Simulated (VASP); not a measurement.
# Si16C (a cell with a defect) in VASP: further runs, part 2 of 3

VASP 6.6.1.

**3. Single point, PBE+D3(BJ), collinear spin, zero start**

INCAR reads:

```
  ALGO = Normal
  EDIFF = 1E-6
  ENCUT = 520
  GGA = PE
  GGA_COMPAT = False
  ISIF = 2
  ISMEAR = 0
  ISPIN = 2
  IVDW = 12
  LASPH = True
  LCHARG = False
  LORBIT = 11
  LREAL = False
  LWAVE = False
  MAGMOM = 0 0 0 0 0 0 0 0 0 0 0 0 0 0 0 0 0
  NBANDS = 52
  NELM = 200
  PREC = Accurate
  SIGMA = 0.02
```

KPOINTS reads:

```
k-points
0
Gamma
  2 2 2
```

POSCAR reads:

```
Si16C
1.0
    0.0000000000      5.4300000000      5.4300000000
    5.4300000000      0.0000000000      5.4300000000
    5.4300000000      5.4300000000      0.0000000000
Si C
16 1
Direct
   -0.0041490792      0.0015385820     -0.0075783610
    0.1441691529      0.0565312155      0.1504601289
    0.0006127072     -0.0055506446      0.5130666667
    0.1340503683      0.1293794659      0.6185628913
   -0.0214022099      0.4141631676      0.0555624309
    0.1470286372      0.6358317680      0.0973886740
    0.0277711786      0.5035743094      0.4925568140
    0.1560906077      0.6278443831      0.6393983425
    0.5127390424     -0.0057578269     -0.0046475138
    0.6233570902      0.1241447514      0.1274051565
    0.5085547882     -0.0095945672      0.5006111418
    0.6276182320      0.1230872928      0.6224399632
    0.5162581952      0.4965521179     -0.0117716390
    0.6279281768      0.6194254144      0.1234662983
    0.5242209945      0.4957283610      0.4916248619
    0.6532329650      0.6167300184      0.6150802947
    0.1740269797      0.5419674954      0.9034897790
```

Potentials or basis: VASP PAW PBE potentials, release 64 (Si, C).

Launch:

```bash
$ cat potpaw_PBE.64/Si/POTCAR potpaw_PBE.64/C/POTCAR > POTCAR
$ mpirun -np 1 vasp_std > vasp.out
```

OUTCAR:

```text
EDIFF = 1E-6
   ENCUT = 520
   GGA = PE
   ISIF = 2
   ISMEAR = 0
   ISPIN = 2
   IVDW = 12
   LASPH = True
   LORBIT = 11
   LREAL = False
   NELM = 200
   PREC = Accurate
 IVDW          = 12

 ion  position               nearest neighbor table
   1  0.996  0.002  0.992-   6 2.30   2 2.31  10 2.34   4 2.35
   2  0.144  0.057  0.150-   5 2.26   1 2.31   3 2.31   9 2.35
   3  0.001  0.994  0.513-   2 2.31   8 2.31  12 2.34   4 2.35
   4  0.134  0.129  0.619-   1 2.35   3 2.35  11 2.35   7 2.35
   5  0.979  0.414  0.056-  17 1.78   2 2.26  14 2.28   8 2.72   6 2.80
   6  0.147  0.636  0.097-  17 1.84   1 2.30  13 2.32   7 2.48   5 2.80
   7  0.028  0.504  0.493-   4 2.35  16 2.35   6 2.48   8 2.51
   8  0.156  0.628  0.639-  17 1.85   3 2.31  15 2.32   7 2.51   5 2.72
   9  0.513  0.994  0.995-  10 2.34  12 2.34   2 2.35  14 2.35
  10  0.623  0.124  0.127-   1 2.34   9 2.34  13 2.34  11 2.34
  11  0.509  0.990  0.501-  10 2.34  12 2.34  16 2.35   4 2.35
  12  0.628  0.123  0.622-   9 2.34  15 2.34   3 2.34  11 2.34
  13  0.516  0.497  0.988-   6 2.32  14 2.32  10 2.34  16 2.34
  14  0.628  0.619  0.123-   5 2.28  15 2.31  13 2.32   9 2.35
  15  0.524  0.496  0.492-  14 2.31   8 2.32  12 2.34  16 2.34
  16  0.653  0.617  0.615-  13 2.34  15 2.34  11 2.35   7 2.35
  17  0.174  0.542  0.903-   5 1.78   6 1.84   8 1.85

  LATTYP: Found a face centered cubic cell.
 ALAT       =    10.8600000000

  Lattice vectors:

 A1 = (   0.0000000000,   5.4300000000,   5.4300000000)
 A2 = (   5.4300000000,   0.0000000000,   5.4300000000)
 A3 = (   5.4300000000,   5.4300000000,   0.0000000000)

Analysis of symmetry for initial positions (statically):
=====================================================================
 Subroutine PRICEL returns:
 Original cell was already a primitive cell.

 Routine SETGRP: Setting up the symmetry group for a
 face centered cubic supercell.

 Subroutine GETGRP returns: Found  1 space group operations
 (whereof  1 operations were pure point group operations)
 out of a pool of 48 trial point group operations.

The static configuration has the point symmetry C_1 .

Analysis of symmetry for dynamics (positions and initial velocities):
=====================================================================
 Subroutine PRICEL returns:
 Original cell was already a primitive cell.

 Routine SETGRP: Setting up the symmetry group for a
 face centered cubic supercell.

 Subroutine GETGRP returns: Found  1 space group operations
 (whereof  1 operations were pure point group operations)
 out of a pool of 48 trial point group operations.

The dynamic configuration has the point symmetry C_1 .

Analysis of structural, dynamic, and magnetic symmetry:
=====================================================================
 Subroutine PRICEL returns:
 Original cell was already a primitive cell.

 Routine SETGRP: Setting up the symmetry group for a
 face centered cubic supercell.

 Subroutine GETGRP returns: Found  1 space group operations
 (whereof  1 operations were pure point group operations)
 out of a pool of 48 trial point group operations.

The overall configuration has the point symmetry C_1 .

 Subroutine INISYM returns: Found  1 space group operations
 (whereof  1 operations are pure point group operations),
 and found     1 'primitive' translations

----------------------------------------------------------------------------------------

                                     Primitive cell

  volume of cell :     320.2060

[... 120 lines left out ...]
     AMIX     =   0.40;   BMIX     =  1.00
     AMIX_MAG =   1.60;   BMIX_MAG =  1.00
  volume/ion in A,a.u.               =      18.84       127.11
  Fermi-wavevector in a.u.,A,eV,Ry     =   0.976715  1.845724 12.979587  0.953973
  Thomas-Fermi vector in A             =   2.107356
   LORBIT       =     11    0 simple, 1 ext, 2 COOP (PROOUT), +10 PAW based schemes
   GGA     = PE    functional components
   LHFCALC =     F    Hartree Fock is set to
   AEXX    =    0.0000 exact exchange contribution
   IVDW    =    12    specifies the selected vdW correction
   LEPSILON=     F    determine dielectric tensor
   LRPA    =     F    only Hartree local field effects (RPA)
 spin polarized calculation
 Gauss-broadening in eV      SIGMA  =   0.02
  energy-cutoff  :      520.00
  volume of cell :      320.21
 maximum number of plane-waves:      8646
 NGX is ok and might be reduce to    60

 number of electron      68.0000000 magnetization       0.0000000

 number of electron      68.0000000 magnetization      -0.0000000

 Free energy of the ion-electron system (eV)
  ---------------------------------------------------
  ext. energy  EPLUGINS =         0.00000000
  ---------------------------------------------------
  free energy    TOTEN  =       -91.07525770 eV

  energy without entropy =      -91.07525770  energy(sigma->0) =      -91.07525770

 E-fermi :   6.3094     XC(G=0):  -9.5565

 val. band max:        6.2117092120   @ k =   0.0000   0.5000   0.0000
 cond. band min:       6.4234177858   @ k =   0.0000   0.0000   0.0000
 fundamental gap:      0.2117085737
 Fermi energy:         6.3094002309

 spin component 1

 k-point     1 :       0.0000    0.0000    0.0000
  band No.  band energies     occupation
      1      -7.1394      1.00000
      2      -5.3262      1.00000
      3      -3.8924      1.00000
      4      -3.8056      1.00000
      5      -3.7079      1.00000
      6      -2.9325      1.00000
[... 381 lines left out ...]
     45      10.1642      0.00000
     46      10.2367      0.00000
 Fermi energy:         6.3094002309

 spin component 2

 k-point     1 :       0.0000    0.0000    0.0000
  band No.  band energies     occupation
      1      -7.1394      1.00000
      2      -5.3262      1.00000
      3      -3.8924      1.00000
      4      -3.8056      1.00000
      5      -3.7079      1.00000
      6      -2.9325      1.00000
[... 381 lines left out ...]
     45      10.1642      0.00000
     46      10.2367      0.00000
 [bands above 46 left out]

------------------------ aborting loop because EDIFF is reached ----------------------------------------

 Edisp (eV)   -5.32999

 E8    (eV) :    -2.1885

  FORCE on cell =-STRESS in cart. coord.  units (eV):
  Direction    XX          YY          ZZ          XY          YZ          ZX
  --------------------------------------------------------------------------------------
  -------------------------------------------------------------------------------------
  Total       0.67275     0.22379     8.44375    -2.45710    -0.30375     0.74988
  in kB       3.36618     1.11976    42.24901   -12.29429    -1.51982     3.75211
  external pressure =       15.58 kB  Pullay stress =        0.00 kB

 VOLUME and BASIS-vectors are now :
 -----------------------------------------------------------------------------
  energy-cutoff  :      520.00
  volume of cell :      320.21
      direct lattice vectors                 reciprocal lattice vectors
     0.000000000  5.430000000  5.430000000    -0.092081031  0.092081031  0.092081031
     5.430000000  0.000000000  5.430000000     0.092081031 -0.092081031  0.092081031
     5.430000000  5.430000000  0.000000000     0.092081031  0.092081031 -0.092081031

 POSITION                                       TOTAL-FORCE (eV/Angst)
 -----------------------------------------------------------------------------------
      5.39720     10.79632      5.41583        -0.001979      0.007177     -0.010299
      1.12396      1.59984      1.08980        -0.018538      0.049501     -0.049499
      8.18581      2.78928      5.40319         0.014889      0.033238     -0.006127
      4.06133      4.08669      1.43042         0.019509      0.004202      0.017176
      2.55061      5.61549      7.56269         0.013624      0.032848     -0.123605
      3.98139      1.32719      4.25093        -0.097865     -0.004000      0.036966
[... 9 lines left out ...]
      6.68873      6.88694      6.89590         0.004837      0.020395      0.014694
      7.84883      5.85092      3.88785        -0.106060     -0.222763      0.009829
 -----------------------------------------------------------------------------------
    total drift:                               -0.000092      0.000017     -0.000124

  FREE ENERGIE OF THE ION-ELECTRON SYSTEM (eV)
  ---------------------------------------------------
  free  energy   TOTEN  =       -96.4052483733 eV

  energy  without entropy=      -96.4052483733  energy(sigma->0) =      -96.40524837

 total charge

# of ion       s       p       d       tot
------------------------------------------
    1        0.748   0.966   0.000   1.714
    2        0.749   0.982   0.000   1.731
    3        0.748   0.962   0.000   1.709
    4        0.741   0.955   0.000   1.696
    5        0.786   0.930   0.000   1.716
    6        0.751   0.919   0.000   1.670
[... 9 lines left out ...]
   16        0.740   0.959   0.000   1.699
   17        0.889   1.582   0.000   2.471
--------------------------------------------------
tot         12.869  16.768   0.000  29.637

 magnetization (x)

# of ion       s       p       d       tot
------------------------------------------
    1        0.000  -0.000   0.000  -0.000
    2        0.000  -0.000   0.000   0.000
    3        0.000   0.000   0.000   0.000
    4        0.000   0.000   0.000   0.000
    5       -0.000  -0.000   0.000  -0.000
    6       -0.000   0.000   0.000  -0.000
[... 9 lines left out ...]
   16        0.000   0.000   0.000   0.000
   17       -0.000  -0.000   0.000  -0.000
--------------------------------------------------
tot          0.000  -0.000   0.000   0.000
```

Run time: 13 min. Hardware: 1 thread of AMD EPYC 7R13, shared host; peak memory 0.73 GiB.

Results:

| Property | Result |
| --- | --- |
| Free energy | -96.4052 eV |
| Pressure | 1.6 GPa |
| Largest force | 0.247 eV/Å |
| Band gap on the k mesh | zero (filled and empty bands overlap) |
| Net moment | 0.00 μB per cell |
| Valence electrons inside the program's atomic spheres | Si 1.71, 1.73, 1.70, 1.72, 1.67, 1.65, 1.66, 1.69 (each value once); C 2.47 |
| Dispersion energy per atom | -0.314 eV |

Forces on the atoms (eV/Å):
```
Si  -0.002  0.007 -0.010
Si  -0.019  0.050 -0.049
Si   0.015  0.033 -0.006
Si   0.020  0.004  0.017
Si   0.014  0.033 -0.124
Si  -0.098 -0.004  0.037
Si   0.007  0.008  0.050
Si   0.052  0.033  0.000
Si   0.003  0.006  0.016
Si   0.027 -0.010  0.013
Si   0.005  0.007  0.005
Si  -0.005  0.008  0.016
Si   0.039  0.005  0.026
Si   0.023  0.005 -0.014
Si   0.021  0.017 -0.002
Si   0.005  0.020  0.015
C   -0.106 -0.223  0.010
```

Levels at points of the mesh, in eV from the Fermi level:
Spin up:
| k point | band 30 | band 31 | band 32 | band 33 | band 34 | band 35 | band 36 | band 37 | band 38 | band 39 |
| --- | --- | --- | --- | --- | --- | --- | --- | --- | --- | --- |
| (0.00, 0.00, 0.00) | -1.38 | -1.25 | -0.78 | -0.46 | -0.43 | -0.27 | 0.11 | 0.36 | 0.61 | 0.66 |
| (0.50, 0.00, 0.00) | -1.71 | -1.19 | -1.16 | -1.03 | -0.20 | 0.65 | 0.77 | 1.08 | 1.13 | 1.35 |
| (0.00, 0.50, 0.00) | -1.71 | -1.26 | -1.22 | -0.91 | -0.10 | 0.53 | 0.80 | 0.94 | 1.14 | 1.28 |
| (0.00, 0.00, 0.50) | -1.52 | -1.37 | -1.26 | -1.00 | -0.35 | 0.69 | 0.84 | 1.10 | 1.18 | 1.25 |
| (0.50, 0.50, 0.50) | -1.54 | -1.35 | -1.27 | -0.98 | -0.28 | 0.63 | 0.83 | 1.13 | 1.18 | 1.26 |
| (0.50, 0.50, 0.00) | -1.78 | -1.75 | -1.71 | -1.04 | 0.25 | 0.50 | 0.98 | 1.42 | 1.87 | 1.93 |
| (0.00, 0.50, 0.50) | -1.86 | -1.75 | -1.65 | -0.99 | -0.79 | 0.79 | 1.10 | 1.42 | 1.95 | 2.12 |
| (0.50, 0.00, 0.50) | -1.85 | -1.81 | -1.66 | -0.94 | -0.85 | 0.84 | 1.13 | 1.42 | 1.98 | 2.12 |
Spin down:
| k point | band 32 | band 33 | band 34 | band 35 | band 36 | band 37 |
| --- | --- | --- | --- | --- | --- | --- |
| (0.00, 0.00, 0.00) | -0.78 | -0.46 | -0.43 | -0.27 | 0.11 | 0.36 |
| (0.50, 0.00, 0.00) | -1.16 | -1.03 | -0.20 | 0.65 | 0.77 | 1.08 |
| (0.00, 0.50, 0.00) | -1.22 | -0.91 | -0.10 | 0.53 | 0.80 | 0.94 |
| (0.00, 0.00, 0.50) | -1.26 | -1.00 | -0.35 | 0.69 | 0.84 | 1.10 |
| (0.50, 0.50, 0.50) | -1.27 | -0.98 | -0.28 | 0.63 | 0.83 | 1.13 |
| (0.50, 0.50, 0.00) | -1.71 | -1.04 | 0.25 | 0.50 | 0.98 | 1.42 |
| (0.00, 0.50, 0.50) | -1.65 | -0.99 | -0.79 | 0.79 | 1.10 | 1.42 |
| (0.50, 0.00, 0.50) | -1.66 | -0.94 | -0.85 | 0.84 | 1.13 | 1.42 |

Caveat: the k points lie up to 0.50 Å⁻¹ apart, too coarse for converged energies and pressures of a metal.

(Part 2 of 3 ends here.)

The gap in the log of VASP goes by the Fermi energy; the results here count the filled bands.